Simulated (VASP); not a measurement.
Crystal: Ga3BSb2.

```xyz
6
Lattice="3.3902 0.0000 0.0000 0.0000 3.3902 0.0000 0.0000 0.0000 10.2644" Properties=species:S:1:pos:R:3 pbc="T T T"
Ga    0.0000    0.0000    8.6125
Ga    0.0000    0.0000    1.6519
Ga    0.0000    0.0000    5.1322
B     1.6951    1.6951    0.0000
Sb    1.6951    1.6951    3.3341
Sb    1.6951    1.6951    6.9303
```

The cell was generated, and may not be a known phase.

```yaml
Program: VASP 6.6.1
Task: relaxation of cell and atoms
Functional: PBE
Potentials_or_basis: VASP PAW PBE potentials, release 64 (Ga_d, B, Sb)
Cutoff: 600 eV
k_mesh: 6 × 6 × 2
Occupations: gaussian, width 0.1 eV
Spin: no spin polarisation
```

At the start: pressure 3.8 GPa; volume 19.66 Å³/atom.

Question: How do energy, volume and symmetry change on relaxing?

Answer: Over 31 steps the energy falls by 207.4 meV/atom and the volume is 20.67 Å³/atom (+5.1 %); space group P4/mmm (No. 123, to 0.1 Å) before and after.

The path:
| step | energy change (eV) | largest force (eV/Å) | pressure (GPa) | volume (Å³) |
| --- | --- | --- | --- | --- |
| 1 | 0.0000 | 1.5366 | 3.77 | 117.98 |
| 2 | -0.2648 | 1.0695 | -1.05 | 126.05 |
| 3 | -0.2863 | 0.9178 | -2.35 | 129.06 |
| 4 | -0.4685 | 0.8340 | -2.18 | 126.33 |
| 5 | -0.7193 | 0.3607 | 0.21 | 118.37 |
| 6 | -0.7229 | 0.1858 | -0.58 | 120.28 |
| 7 | -0.7296 | 0.1728 | -0.32 | 119.51 |
| 8 | -0.7298 | 0.1719 | -0.14 | 119.33 |
| 9 | -0.7832 | 0.1213 | 0.18 | 118.36 |
| 10 | -0.8619 | 0.0300 | 0.92 | 116.81 |
| 11 | -0.9427 | 0.4346 | 3.32 | 113.36 |
| 12 | -0.9556 | 0.4431 | 3.10 | 113.65 |
| 13 | -0.9891 | 0.4461 | 2.76 | 114.48 |
| 14 | -1.0543 | 0.4449 | 1.97 | 116.01 |
| 15 | -1.1145 | 0.5122 | 1.28 | 118.58 |
| 16 | -1.1163 | 0.6104 | 1.32 | 119.29 |
| 17 | -1.1453 | 0.4950 | 0.61 | 120.64 |
| 18 | -1.1613 | 0.1799 | -1.25 | 124.72 |
| 19 | -1.1670 | 0.2674 | -0.73 | 123.40 |
| 20 | -1.1774 | 0.1784 | -0.30 | 122.70 |
| 21 | -1.1845 | 0.0339 | 0.25 | 121.66 |
| 22 | -1.1847 | 0.0212 | 0.45 | 121.46 |
| 23 | -1.1932 | 0.0121 | 0.27 | 121.97 |
| 24 | -1.2226 | 0.0657 | -0.16 | 123.43 |
| 25 | -1.2275 | 0.1512 | -0.34 | 126.21 |
| 26 | -1.2400 | 0.0957 | -0.31 | 124.76 |
| 27 | -1.2406 | 0.1040 | -0.36 | 125.11 |
| 28 | -1.2335 | 0.0678 | 0.56 | 123.72 |
| 29 | -1.2420 | 0.0677 | -0.09 | 124.71 |
| 30 | -1.2435 | 0.0473 | -0.01 | 124.37 |
| 31 | -1.2441 | 0.0369 | 0.08 | 124.01 |

Final structure:
```
Ga B Sb
1.0
     3.02501    0.00000    0.00000
     0.00000    3.02501    0.00000
     0.00000    0.00000   13.55209
Ga B Sb
3 1 2
Direct
  0.00000 0.00000 0.90158
  0.00000 0.00000 0.09842
  0.00000 0.00000 0.50000
  0.50000 0.50000 0.00000
  0.50000 0.50000 0.30321
  0.50000 0.50000 0.69679
```

Caveat: a cell axis changed by over 15 % at a fixed basis, so the end point is rough.

Run time: the PBE cell relaxation behind this (6 atoms in its input) took 26 min of wall time on one MPI rank of Intel Xeon Platinum 8259CL (Skylake/Cascade Lake). Command: `mpirun -np 1 vasp_std > vasp.out`. The host was shared with other jobs.
